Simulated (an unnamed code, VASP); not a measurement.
## Two plane-wave programs on CO2

```
C O
1.0
     4.59316    0.00000    0.00000
     0.00000    6.06292    0.00000
     0.00000    0.00000    5.67889
C O
4 8
Direct
  0.50000 0.85374 0.75000
  0.00000 0.35374 0.75000
  0.00000 0.64626 0.25000
  0.50000 0.14626 0.25000
  0.70142 0.14557 0.13625
  0.29858 0.14557 0.36375
  0.79858 0.64557 0.13625
  0.20142 0.35443 0.86375
  0.20142 0.64557 0.36375
  0.79858 0.35443 0.63625
  0.70142 0.85443 0.63625
  0.29858 0.85443 0.86375
```

Change from the starting cell: x and y stretched by -4 %.

Alike in both runs: task electric field gradients; functional r2SCAN; k mesh 5 × 4 × 4; occupations fermi-dirac, width 0.02 eV; no spin polarisation.

|  | VASP | unnamed code |
| --- | --- | --- |
| version | VASP 6.6.1 | unnamed code |
| potentials or method | VASP PAW PBE potentials, release 64 (C, O) | plane-wave PAW, scalar-relativistic |
| plane-wave cutoff (eV) | 520 | 500 |
| valence electrons in the cell | 64 | 64 |

The unnamed code gave:

| Quantity | Value |
| --- | --- |
| gap on the k mesh at the Fermi level (eV) | 7.66 |
| pressure (GPa) | 12.7 |
| traceless stress, the component that is largest in VASP (GPa) | 12.01 |
| rms of the force components (eV/Å) | 1.793 |
| size of Vzz on the site where it differs most (V/Å²) | 37.3 |

Task: Estimate VASP's values.

Result: gap on the k mesh at the Fermi level (eV): 7.63; pressure (GPa): 15.3; traceless stress, the component that is largest in VASP (GPa): 14.97; rms of the force components (eV/Å): 2.252; size of Vzz on the site where it differs most (V/Å²): 60.0.

VASP's potentials were made for PBE, not for r2SCAN. Atom by atom the forces differ by 0.458 eV/Å (rms over components).

Noted on VASP's run: the standard files for N, O and F lose accuracy on very short bonds.

How long it took:

- unnamed code: 33 s of wall time on 1 thread of an Arm Neoverse V2, started by `dft run input.yaml --threads 1 --pin off --max-ram 3072MiB --backend cpu --events-out ev --progress --plain --runs-dir out`.

Each time is that of a single run on a host shared with other jobs, which can slow it. A time includes anything else that the run computed. The unnamed code was a development build.
